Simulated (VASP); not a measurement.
Si2Ni, 3 atoms in the cell. Symmetry: Fm-3m, No. 225, cubic system. The conventional cell has a = 5.448 Å, b = 5.448 Å, c = 5.448 Å, α = 90.00°, β = 90.00°, γ = 90.00°. Si (site symmetry -43m) has 4 Ni at 2.36 Å and 6 Si at 2.72 Å within 3.1 Å. Ni (site symmetry m-3m) has 8 Si at 2.36 Å within 3.1 Å. 

```yaml
Program: VASP 6.6.1
Task: relaxation of cell and atoms
Functional: r2SCAN
Potentials_or_basis: VASP PAW PBE potentials, release 64 (Si, Ni)
Cutoff: 660 eV
k_mesh: 14 × 14 × 14
Occupations: gaussian, width 0.1 eV
Spin: no spin polarisation
Dipole_correction: no
Further_INCAR_settings: ALGO = Normal; EDIFF = 1e-07; IBRION = 2; EDIFFG = -0.02; NSW = 70; ISIF = 3
```

Potentials or basis: VASP PAW PBE potentials, release 64 (Si, Ni).

The run is started by

```console
$ cat potpaw_PBE.64/Si/POTCAR potpaw_PBE.64/Ni/POTCAR > POTCAR
$ cp INCAR.step1 INCAR
$ mpirun -np 1 vasp_std > vasp.out
$ cp INCAR.step2 INCAR
$ mpirun -np 1 vasp_std > vasp.out
```

Hardware: 1 thread of Oxide Virtual Turin-like Processor (shared host).

Task: How long does it take, and how much memory?

Result: Wall time 15 min on 1 thread of Oxide Virtual Turin-like Processor (shared host), peak memory 0.22 GiB. Counts: k points 104, ion steps 3.
